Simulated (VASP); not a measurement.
# LiHF2 (P-1) in VASP: notebook

LiHF2 is run at these levels: LDA; tasks: single point.

Everything below comes from runs of VASP 6.6.1. Logs are shortened: lines on timing, memory, paths and dates and some standing lists are left out, and cuts for length are marked.

## 1. The cell of the first run

The typed cell holds 4 atoms: a = 2.883 Å, b = 2.885 Å, c = 5.434 Å, α = 121.83°, β = 121.29°, γ = 60.01°.

## 2. Single point, LDA (strain -0.0100 x Voigt [0, 0, 0, 1, 0, 0])

Contents of INCAR:

```
SYSTEM = LiHF2
PREC = Accurate ; ENCUT = 520
EDIFF = 1E-6 ; ISMEAR = 0
SIGMA = 0.05 ; LREAL = .False.
LASPH = .True. ; NELM = 100
ALGO = Normal ; ISIF = 2
LWAVE = .False. ; LCHARG = .False.
GGA = CA ; NBANDS = 17
```

Contents of KPOINTS:

```
Automatic mesh
0
Gamma
  10 10 6
  0 0 0
```

Contents of POSCAR:

```
LiHF2
1.0
    2.4860430577     -1.4410667834     -0.2302539266
    2.4860430577      1.4434414354     -0.2446764676
   -2.8576321075     -0.0231110445      4.6222088918
Li H F
1 1 2
Direct
    0.0000000000      0.0000000000      0.0000000000
    0.0000000000      0.0000000000      0.5000000000
    0.1772074550      0.1772074550      0.7624074440
    0.8227925450      0.8227925450      0.2375925560
```

Potentials or basis: VASP PAW LDA potentials, release 64 (Li_sv, H, F).

Run with:

```
cat potpaw_LDA.64/Li_sv/POTCAR potpaw_LDA.64/H/POTCAR potpaw_LDA.64/F/POTCAR > POTCAR
mpirun -np 1 vasp_std > vasp.out
```

OUTCAR:

```text
SYSTEM = LiHF2
   PREC = Accurate
   ENCUT = 520
   EDIFF = 1E-6
   ISMEAR = 0
   LREAL = .False.
   LASPH = .True.
   NELM = 100
   ISIF = 2
   GGA = CA

 ion  position               nearest neighbor table
   1  0.000  0.000  0.000-   4 1.95   3 1.95   4 1.96   3 1.96   4 1.96   3 1.96
   2  0.000  0.000  0.500-   3 1.14   4 1.14
   3  0.177  0.177  0.762-   2 1.14   1 1.95   1 1.96   1 1.96
   4  0.823  0.823  0.238-   2 1.14   1 1.95   1 1.96   1 1.96

  LATTYP: Found a triclinic cell.
 ALAT       =     2.8827244804
 B/A-ratio  =     1.0006312759
 C/A-ratio  =     1.6148753005
 COS(alpha) =     0.0089087268
 COS(beta)  =     0.3227758122
 COS(gamma) =     0.4994918956

  Lattice vectors:

 A1 = (  -2.4860430577,   1.4410667834,   0.2302539266)
 A2 = (   0.0000000000,   2.8845082188,  -0.0144225410)
 A3 = (  -2.1144540079,   0.0207363925,  -4.1472784976)

Analysis of symmetry for initial positions (statically):
=====================================================================
 Subroutine PRICEL returns:
 Original cell was already a primitive cell.

 Routine SETGRP: Setting up the symmetry group for a
 triclinic supercell.

 Subroutine GETGRP returns: Found  2 space group operations
 (whereof  2 operations were pure point group operations)
 out of a pool of  2 trial point group operations.

The static configuration has the point symmetry S_2 .

Analysis of symmetry for dynamics (positions and initial velocities):
=====================================================================
 Subroutine PRICEL returns:
 Original cell was already a primitive cell.

 Routine SETGRP: Setting up the symmetry group for a
 triclinic supercell.

 Subroutine GETGRP returns: Found  2 space group operations
 (whereof  2 operations were pure point group operations)
 out of a pool of  2 trial point group operations.

The dynamic configuration has the point symmetry S_2 .

 Subroutine INISYM returns: Found  2 space group operations
 (whereof  2 operations are pure point group operations),
 and found     1 'primitive' translations

----------------------------------------------------------------------------------------

                                     Primitive cell

  volume of cell :      31.1877

  direct lattice vectors                    reciprocal lattice vectors
     2.486043058 -1.441066783 -0.230253927     0.213745303 -0.346027468  0.130415651
     2.486043058  1.443441435 -0.244676468     0.213745303  0.347348959  0.133882534
    -2.857632108 -0.023111045  4.622208892     0.021962257  0.001149652  0.229930461

  length of vectors
     2.882724480  2.885099623  5.434281040     0.427118608  0.429258531  0.230979825

  position of ions in fractional coordinates (direct lattice)
     0.000000000  0.000000000  0.000000000
     0.000000000  1.000000000  0.500000000
     0.177207455  0.177207455  0.762407444
     0.822792545  0.822792545  0.237592556

  ion indices of the primitive-cell ions
   primitive index   ion index
                 1           1
                 2           2
                 3           3
                 4           4

----------------------------------------------------------------------------------------

 KPOINTS: Automatic mesh

Automatic generation of k-mesh.
 Grid dimensions read from file:
 generate k-points for:   10   10    6

 Generating k-lattice:

  Cartesian coordinates                     Fractional coordinates (reciprocal lattice)
     0.021374530 -0.034602747  0.013041565     0.100000000 -0.000000000 -0.000000000
     0.021374530  0.034734896  0.013388253    -0.000000000  0.100000000 -0.000000000
     0.003660376  0.000191609  0.038321743     0.000000000  0.000000000  0.166666667

  Length of vectors
     0.042711861  0.042925853  0.038496637

  Shift w.r.t. Gamma in fractional coordinates (k-lattice)
     0.000000000  0.000000000  0.000000000

 Subroutine IBZKPT returns following result:
 ===========================================

 Found    304 irreducible k-points:

 Following reciprocal coordinates:
            Coordinates               Weight
  0.000000  0.000000  0.000000      1.000000
  0.100000 -0.000000  0.000000      2.000000
  0.200000 -0.000000  0.000000      2.000000
  0.300000  0.000000  0.000000      2.000000
  0.400000 -0.000000  0.000000      2.000000
  0.500000 -0.000000 -0.000000      1.000000
[... 16 lines left out ...]
 -0.400000  0.200000  0.000000      2.000000
 -0.300000  0.200000 -0.000000      2.000000
 [... further k-points ...]
   k-points           NKPTS =    304   k-points in BZ     NKDIM =    304   number of bands    NBANDS=     17
   number of dos      NEDOS =    301   number of ions     NIONS =      4
   total plane-waves  NPLWV =  23040
   dimension x,y,z NGX =    24 NGY =   24 NGZ =   40
   dimension x,y,z NGXF=    48 NGYF=   48 NGZF=   80
   ions per type =               1   1   2
   NGX,Y,Z   is equivalent  to a cutoff of  13.84, 13.83, 12.24 a.u.
   NGXF,Y,Z  is equivalent  to a cutoff of  27.68, 27.66, 24.47 a.u.
 SYSTEM =  LiHF2
   PREC   = accura    normal or accurate (medium, high low for compatibility)
   ISTART =      0    job   : 0-new  1-cont  2-samecut
   ICHARG =      2    charge: 1-file 2-atom 10-const
   ISPIN  =      1    spin polarized calculation?
   LNONCOLLINEAR =      F non collinear calculations
   LSORBIT =      F    spin-orbit coupling
   LASPH  =      T    aspherical Exc in radial PAW
   ENCUT  =  520.0 eV  38.22 Ry    6.18 a.u.   5.36  5.36 10.10*2*pi/ulx,y,z
   NELM   =    100;   NELMIN=  2; NELMDL= -5     # of ELM steps
   EDIFF  = 0.1E-05   stopping-criterion for ELM
   LREAL  =      F    real-space projection
   EDIFFG = 0.1E-04   stopping-criterion for IOM
   NSW    =      0    number of steps for IOM
   IBRION =     -1    ionic relax: 0-MD 1-quasi-New 2-CG
   NFREE  =      0    steps in history (QN), initial steepest desc. (CG)
   ISIF   =      2    stress and relaxation
   ISYM   =      2    0-nonsym 1-usesym 2-fastsym
   POTIM  = 0.5000    time-step for ionic-motion
   TEBEG  =    0.0;   TEEND  =   0.0 temperature during run
   PSTRESS=    0.0 pullay stress
   NELECT =      18.0000    total number of electrons
   NUPDOWN=      -1.0000    fix difference up-down
   EMIN   =  10.00;   EMAX   =-10.00  energy-range for DOS
   EFERMI =   0.00;   METHOD = LEGACY
   ISMEAR =     0;   SIGMA  =   0.05  broadening in eV -4-tet -1-fermi 0-gaus
   EFERMI_NEDOS =   21; number of points for ismear=-14 and -15
   IALGO  =     38    algorithm
   IMIX   =      4    mixing-type and parameters
     AMIX     =   0.40;   BMIX     =  1.00
     AMIX_MAG =   1.60;   BMIX_MAG =  1.00
  volume/ion in A,a.u.               =       7.80        52.62
  Fermi-wavevector in a.u.,A,eV,Ry     =   1.363027  2.575747 25.277472  1.857842
  Thomas-Fermi vector in A             =   2.489465
   LORBIT       =      0    0 simple, 1 ext, 2 COOP (PROOUT), +10 PAW based schemes
   GGA     = CA    functional components
   LHFCALC =     F    Hartree Fock is set to
   AEXX    =    0.0000 exact exchange contribution
   IVDW    =     0    specifies the selected vdW correction
   LEPSILON=     F    determine dielectric tensor
   LRPA    =     F    only Hartree local field effects (RPA)
 non-spin polarized calculation
 Gauss-broadening in eV      SIGMA  =   0.05
  energy-cutoff  :      520.00
  volume of cell :       31.19
 maximum number of plane-waves:       865
 NGX is ok and might be reduce to    24
   NGX = 11   NGY = 11   NGZ = 21

 number of electron      18.0000012 magnetization

 Free energy of the ion-electron system (eV)
  ---------------------------------------------------
  ext. energy  EPLUGINS =         0.00000000
  ---------------------------------------------------
  free energy    TOTEN  =       -19.81958477 eV

  energy without entropy =      -19.81958477  energy(sigma->0) =      -19.81958477

 E-fermi :  -2.2805     XC(G=0): -10.1934

 val. band max:       -2.6346775430   @ k =  -0.0000  -0.0000   0.5000
 cond. band min:       5.5719212210   @ k =   0.0000   0.0000   0.0000
 fundamental gap:      8.2065987639
 Fermi energy:        -2.2804631188

 k-point     1 :       0.0000    0.0000    0.0000
  band No.  band energies     occupation
      1     -41.8766      2.00000
      2     -23.5302      2.00000
      3     -21.9651      2.00000
      4      -8.5724      2.00000
      5      -3.0613      2.00000
      6      -3.0332      2.00000
[... 9 lines left out ...]
     16      21.4915      0.00000
     17      21.5751      0.00000

 k-point     2 :       0.1000   -0.0000    0.0000
  band No.  band energies     occupation
      1     -41.8722      2.00000
      2     -23.4876      2.00000
      3     -21.9570      2.00000
      4      -8.4884      2.00000
      5      -3.2663      2.00000
      6      -3.1945      2.00000
[... 9 lines left out ...]
     16      19.2421      0.00000
     17      21.7923      0.00000

 k-point     3 :       0.2000   -0.0000    0.0000
  band No.  band energies     occupation
      1     -41.8608      2.00000
      2     -23.3687      2.00000
      3     -21.9448      2.00000
      4      -8.2486      2.00000
      5      -3.9059      2.00000
      6      -3.6411      2.00000
[... 9 lines left out ...]
     16      17.5133      0.00000
     17      21.8842      0.00000

 k-point     4 :       0.3000    0.0000    0.0000
  band No.  band energies     occupation
      1     -41.8468      2.00000
      2     -23.2016      2.00000
      3     -21.9477      2.00000
      4      -7.9014      2.00000
      5      -4.6844      2.00000
      6      -4.0725      2.00000
[... 9 lines left out ...]
     16      17.3580      0.00000
     17      21.4237      0.00000
[... 343 lines left out ...]
      1     -41.8311      2.00000
      2     -22.9882      2.00000
      3     -21.9742      2.00000
      4      -7.4922      2.00000
      5      -5.0245      2.00000
      6      -4.6341      2.00000
[... 9 lines left out ...]
     16      17.3712      0.00000
     17      19.9899      0.00000

 k-point    23 :      -0.4000    0.2000    0.0000
  band No.  band energies     occupation
      1     -41.8276      2.00000
      2     -23.0159      2.00000
      3     -21.8797      2.00000
      4      -7.6861      2.00000
      5      -4.9939      2.00000
      6      -4.7075      2.00000
[... 9 lines left out ...]
     16      17.2429      0.00000
     17      20.7461      0.00000

 k-point    24 :      -0.3000    0.2000   -0.0000
  band No.  band energies     occupation
      1     -41.8311      2.00000
      2     -23.1096      2.00000
      3     -21.8128      2.00000
      4      -7.9400      2.00000
      5      -4.8547      2.00000
      6      -4.6220      2.00000
[... 9 lines left out ...]
     16      17.0772      0.00000
     17      21.6481      0.00000

 [... further k-points ...]
[... 5 lines left out ...]
  --------------------------------------------------------------------------------------
  -------------------------------------------------------------------------------------
  Total       -0.0945248     -0.0976021      0.1708700      0.0051527      0.0525744      0.0223948
  in kB       -4.8559313     -5.0140158      8.7779386      0.2647056      2.7008531      1.1504676
  external PRESSURE =      -0.3640028 kB  Pullay stress =       0.0000000 kB

 VOLUME and BASIS-vectors are now :
 -----------------------------------------------------------------------------
  energy-cutoff  :      520.00
  volume of cell :       31.19
      direct lattice vectors                 reciprocal lattice vectors
     2.486043058 -1.441066783 -0.230253927     0.213745303 -0.346027468  0.130415651
     2.486043058  1.443441435 -0.244676468     0.213745303  0.347348959  0.133882534
    -2.857632108 -0.023111045  4.622208892     0.021962257  0.001149652  0.229930461

 POSITION                                       TOTAL-FORCE (eV/Angst)
 -----------------------------------------------------------------------------------
      0.00000      0.00000      0.00000         0.000000      0.000000     -0.000000
     -1.42882     -0.01156      2.31110         0.000000      0.000000      0.000000
     -1.29759     -0.01720      3.43985         0.010772     -0.022337      0.094276
      3.41204     -0.00354      0.70743        -0.010772      0.022337     -0.094276
 -----------------------------------------------------------------------------------
    total drift:                                0.000000      0.000000     -0.000000

  FREE ENERGIE OF THE ION-ELECTRON SYSTEM (eV)
  ---------------------------------------------------
  free  energy   TOTEN  =       -19.8195847706 eV

  energy  without entropy=      -19.8195847706  energy(sigma->0) =      -19.81958477
```

Wall time 1.7 min (1 thread of Intel Xeon Platinum 8259CL at 2.50GHz (Skylake/Cascade Lake), shared host); peak memory 0.24 GiB.

Results:

- Free energy: -19.8196 eV
- Largest force: 0.097 eV/Å
- Band gap on the k mesh: 8.21 eV, indirect (least direct gap 8.44 eV)

Forces on the atoms (eV/Å):
```
Li   0.000  0.000  0.000
H    0.000  0.000  0.000
F    0.011 -0.022  0.094
F   -0.011  0.022 -0.094
```

Caveat: the cell differs from its parent crystal (strain -0.0100 x Voigt [0, 0, 0, 1, 0, 0]); the cutoff is under 1.25 times the usual one of these potentials, so pressure, stress and relaxed cells hold a basis-set (Pulay) error. A k mesh can miss the band edges.

[end of part 1 of 2]
